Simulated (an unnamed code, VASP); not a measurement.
**Se in VASP and in the unnamed code**

```
CELL_PARAMETERS angstrom
4.68499 0.00000 0.00000
-2.34250 4.05732 0.00000
0.00000 0.00000 3.99359
ATOMIC_POSITIONS crystal
Se 0.33333 0.66667 0.50000
Se 0.00000 0.00000 0.00000
Se 0.66667 0.33333 0.50000
```

Alike in both runs: task relaxation of cell and atoms; functional PBE; k mesh 6 × 6 × 4; occupations gaussian, width 0.1 eV; no spin polarisation.

|  | VASP | unnamed code |
| --- | --- | --- |
| version | VASP 6.6.1 | unnamed code |
| potentials or method | VASP PAW PBE potentials, release 64 (Se), cutoff 600 eV | scalar-relativistic, plane waves, PAW |
| valence electrons in the cell | 18 | 48 |

VASP gave:

- gap on the k mesh at the Fermi level, each at its own relaxed structure (eV): none
- relaxed volume (Å³/atom): 21.42
- relaxed cell length with the largest relative difference (Å): 3.454

Problem. Estimate the unnamed code's values.

Solution. gap on the k mesh at the Fermi level, each at its own relaxed structure (eV): none; relaxed volume (Å³/atom): 21.48; relaxed cell length with the largest relative difference (Å): 3.468.

A gap of «none» marks a metal or a gap that the smearing closes. VASP's potentials hold 18 valence electrons a cell and the unnamed code's 48, so a difference there can come from the potentials and not from the codes.

The k mesh is coarse, so the values compare programs but aren't converged. Noted on VASP's run: the volume moved by over 15 %.
